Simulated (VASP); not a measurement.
MnS, 2 atoms in the cell. Symmetry: Fm-3m, No. 225, cubic system. The conventional cell has a = 5.309 Å, b = 5.309 Å, c = 5.309 Å, α = 90.00°, β = 90.00°, γ = 90.00°. Within 3.5 Å of Mn (site symmetry m-3m) lie 6 S at 2.65 Å. S (site symmetry m-3m) has 6 Mn at 2.65 Å within 3.5 Å. 

```yaml
Program: VASP 6.6.1
Task: single point
Functional: PBE
Potentials_or_basis: VASP PAW PBE potentials, release 64 (Mn_pv, S)
Cutoff: 520 eV
k_mesh: 8 × 8 × 8
Occupations: gaussian, width 0.05 eV
Spin: collinear spin, ferromagnetic start
Starting_moments: "[5.0, 0.11] μB"
Hubbard_terms: Mn d U = 3.9 eV
Dipole_correction: no
Further_INCAR_settings: ALGO = Normal; EDIFF = 1e-06; NBANDS = 20
```

Potentials or basis: VASP PAW PBE potentials, release 64 (Mn_pv, S).

Command:

```console
$ cat potpaw_PBE.64/Mn_pv/POTCAR potpaw_PBE.64/S/POTCAR > POTCAR
$ mpirun -np 1 vasp_std > vasp.out
```

Hardware: 1 thread of Intel(R) Xeon(R) 6975P-C (Granite Rapids) (shared host).

Q: Estimate the wall time of this run.

A: Run time: 18 s on 1 thread of Intel(R) Xeon(R) 6975P-C (Granite Rapids) (shared host), peak memory 0.18 GiB. Counts: scf iterations 14, k points 29.
